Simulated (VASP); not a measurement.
Wanted: the native input for a VASP 6.6.1 run.

```
Task                   : single point
Functional             : PBE
Potentials or basis    : VASP PAW PBE potentials, release 64 (Ge_d)
Cutoff                 : 520 eV
k mesh                 : 12 × 12 × 1
Occupations            : gaussian, width 0.1 eV
Spin                   : no spin polarisation
Dipole correction      : yes
Further INCAR settings : ALGO = Normal; EDIFF = 1e-07; NBANDS = 21
```

The structure of Ge lies in POSCAR:

```
Ge
1.0
    3.9860000000      0.0000000000      0.0000000000
   -1.9930000000      3.4519772595      0.0000000000
    0.0000000000      0.0000000000     28.0000000000
Ge
2
Direct
    0.3333333333      0.6666666667      0.5103928571
    0.6666666667      0.3333333333      0.4896071429
```

One way to write it, as run:

INCAR

```
ALGO = Normal
DIPOL = 0.5 0.5 0.500
EDIFF = 1E-7
ENCUT = 520
GGA = PE
IDIPOL = 3
ISIF = 2
ISMEAR = 0
LASPH = True
LCHARG = True
LDIPOL = True
LELF = True
LREAL = False
LVACPOTAV = True
LVHAR = True
LWAVE = False
NBANDS = 21
NELM = 60
PREC = Accurate
SIGMA = 0.1
```

KPOINTS

```
k-points
0
Gamma
  12 12 1
```

Potentials or basis: VASP PAW PBE potentials, release 64 (Ge_d).

Command:

```bash
$ cat potpaw_PBE.64/Ge_d/POTCAR > POTCAR
$ mpirun -np 1 vasp_std > vasp.out
```

It gave:

The largest force is 0.395 eV/Å, the band gap on the k mesh is zero (filled and empty bands touch) and the work function of the upper face is 4.43 eV. The work function of the lower face is 4.43 eV.

It took 4.1 min on 1 thread of Intel(R) Xeon(R) Platinum 8375C CPU @ 2.90GHz (Ice Lake), with other jobs on the host, peak memory 0.5 GiB.
